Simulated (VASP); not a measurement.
Here is a VASP 6.6.1 calculation.

The input INCAR:

```
PREC = Accurate ; ENCUT = 450
EDIFF = 1E-7 ; ISMEAR = -1
SIGMA = 0.01 ; LREAL = Auto
LASPH = True ; NELM = 120
ALGO = Normal ; ISIF = 2
LWAVE = False ; LCHARG = False
GGA = PE ; IBRION = 2
NSW = 90 ; EDIFFG = -0.02
GGA_COMPAT = False ; NELMIN = 4
```

Contents of KPOINTS:

```
regular mesh
0
Gamma
  1 1 1
```

Contents of POSCAR:

```
Zn16Se15
1.0
   -5.6648850000      5.6648850000     -5.6648850000
    5.6648850000      5.6648850000      5.6648850000
    5.6648850000     -5.6648850000     -5.6648850000
Zn Se
16 15
Direct
    0.0000000000      0.0000000000      0.0000000000
    0.0000000000      0.2500000000      0.7500000000
    0.0000000000      0.5000000000      0.5000000000
    0.0000000000      0.7500000000      0.2500000000
    0.2500000000      0.0000000000      0.7500000000
    0.2500000000      0.2500000000      0.5000000000
    0.2500000000      0.5000000000      0.2500000000
    0.2500000000      0.7500000000      0.0000000000
    0.5000000000      0.0000000000      0.5000000000
    0.5000000000      0.2500000000      0.2500000000
    0.5000000000      0.5000000000      0.0000000000
    0.5000000000      0.7500000000      0.7500000000
    0.7500000000      0.0000000000      0.2500000000
    0.7500000000      0.2500000000      0.0000000000
    0.7500000000      0.5000000000      0.7500000000
    0.7500000000      0.7500000000      0.5000000000
    0.0000000000      0.0000000000      0.2500000000
    0.0000000000      0.2500000000      0.0000000000
    0.0000000000      0.5000000000      0.7500000000
    0.0000000000      0.7500000000      0.5000000000
    0.2500000000      0.0000000000      0.0000000000
    0.2500000000      0.2500000000      0.7500000000
    0.2500000000      0.5000000000      0.5000000000
    0.2500000000      0.7500000000      0.2500000000
    0.5000000000      0.0000000000      0.7500000000
    0.5000000000      0.5000000000      0.2500000000
    0.5000000000      0.7500000000      0.0000000000
    0.7500000000      0.0000000000      0.5000000000
    0.7500000000      0.2500000000      0.2500000000
    0.7500000000      0.5000000000      0.0000000000
    0.7500000000      0.7500000000      0.7500000000
```

Potentials or basis: VASP PAW PBE potentials, release 64 (Zn, Se).

Command:

```sh
$ cat potpaw_PBE.64/Zn/POTCAR potpaw_PBE.64/Se/POTCAR > POTCAR
$ mpirun -np 1 vasp_gam > vasp.out
```

Q: What does it give for the energy gained by relaxing?

A: 15.4 meV/atom.

Q: Predict the band gap on the k mesh.

A: 2.09 eV.

Forces on the atoms (eV/Å):
```
Zn   0.010  0.010  0.011
Zn   0.010 -0.010 -0.011
Zn   0.010  0.011  0.010
Zn   0.010 -0.011 -0.010
Zn  -0.010 -0.011  0.010
Zn   0.000  0.000  0.000
Zn  -0.010 -0.010  0.011
Zn  -0.011  0.010 -0.010
Zn   0.000  0.000  0.000
Zn   0.000  0.000  0.000
Zn   0.011  0.010  0.010
Zn   0.011 -0.010 -0.010
Zn  -0.011 -0.010  0.010
Zn  -0.010  0.010 -0.011
Zn   0.000  0.000  0.000
Zn  -0.010  0.011 -0.010
Se  -0.001 -0.009  0.009
Se   0.000  0.000  0.000
Se  -0.001  0.009 -0.009
Se   0.000  0.000  0.000
Se  -0.009 -0.001  0.009
Se   0.009 -0.009 -0.001
Se   0.009  0.001  0.009
Se  -0.009 -0.009  0.001
Se   0.001 -0.009 -0.009
Se   0.001  0.009  0.009
Se   0.000  0.000  0.000
Se  -0.009  0.001 -0.009
Se  -0.009  0.009 -0.001
Se   0.009 -0.001 -0.009
Se   0.009  0.009  0.001
```

Caveat: the k points lie up to 0.78 Å⁻¹ apart.

Run time: the PBE relaxation behind this (31 atoms in its input) needed 48 min (wall time) on one MPI rank of Intel Xeon 8259CL. The host was shared with other jobs.
